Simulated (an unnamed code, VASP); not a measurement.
# Two plane-wave programs on MnSb

File INCAR:

```
SYSTEM = MnSb
PREC = Accurate
ENCUT = 520
EDIFF = 1E-8
ISMEAR = -1
SIGMA = 0.03
LREAL = .False.
LASPH = .True.
NELM = 150
ALGO = Normal
ISIF = 2
LWAVE = .False.
LCHARG = .False.
ISPIN = 2
MAGMOM = 4 0
LORBIT = 11
LMAXMIX = 4
GGA = PE
LEFG = .True.
NBANDS = 20
```

KPOINTS

```
regular mesh
0
Gamma
  11 11 11
  0 0 0
```

File POSCAR:

```
MnSb
1.0
    0.0000000000      2.7671202101      2.7671202101
    2.7671202101      0.0000000000      2.7671202101
    2.7671202101      2.7671202101      0.0000000000
Mn Sb
1 1
Direct
    0.0000000000      0.0000000000      0.0000000000
    0.5000000000      0.5000000000      0.5000000000
```

Input for the unnamed code:

```yaml
crystal:
  lattice:
    - [0.0, 2.7671202101, 2.7671202101]
    - [2.7671202101, 0.0, 2.7671202101]
    - [2.7671202101, 2.7671202101, 0.0]
  atoms:
    - { symbol: Mn, position: [0.0, 0.0, 0.0], spin: 4.0 }
    - { symbol: Sb, position: [0.5, 0.5, 0.5] }
magnetization:
  spin_polarized: true
kpoints:
  mp_grid: { grid: [11, 11, 11] }
scf:
  occupations: { method: fermi_dirac, width: 0.03 }
hamiltonian:
  xc: pbe
  pseudopotentials: { kind: paw }
output:
  forces: true
  stress: true
  eigenvalues: true
  efg: { contact_densities: true }
```

Change from the starting cell: volume scaled by 0.98, PAW files.

Alike in both runs: task electric field gradients; functional PBE; k mesh 11 × 11 × 11; occupations fermi-dirac, width 0.03 eV; collinear spin.

```csv
,VASP,unnamed code
version,VASP 6.6.1,unnamed code
potentials or method,"VASP PAW PBE potentials, release 64 (Mn_pv, Sb)","PAW with the unnamed code's default frozen-core files, scalar-relativistic"
plane-wave cutoff (eV),520,420
valence electrons in the cell,18,30
```

VASP gave:

```
pressure (GPa)                                                : 1.3
net moment per atom (μB)                                      : 1.88
size of the moment on the site where the two differ most (μB) : 3.69
```

Estimate the unnamed code's values.

pressure (GPa): 1.4; net moment per atom (μB): 1.88; size of the moment on the site where the two differ most (μB): 3.72.

Site moments also hang on the region over which each program counts them. The functional is the same, so the differences come from potentials, cutoffs and numerics. VASP's potentials hold 18 valence electrons a cell and the unnamed code's 30, so a difference there can come from the potentials and not from the codes.

Neither program's run includes spin-orbit coupling.

Time and hardware:

- unnamed code: 9.6 s of wall time on 1 thread of an Arm Neoverse V2, started by `dft run input.yaml --threads 1 --pin off --max-ram 3072MiB --backend cpu --events-out ev --progress --plain --runs-dir out`.

Each time is that of a single run on a shared host, so it is rough. A time includes anything else that the run computed. The unnamed code was a development build. These times show the scale of the cost.
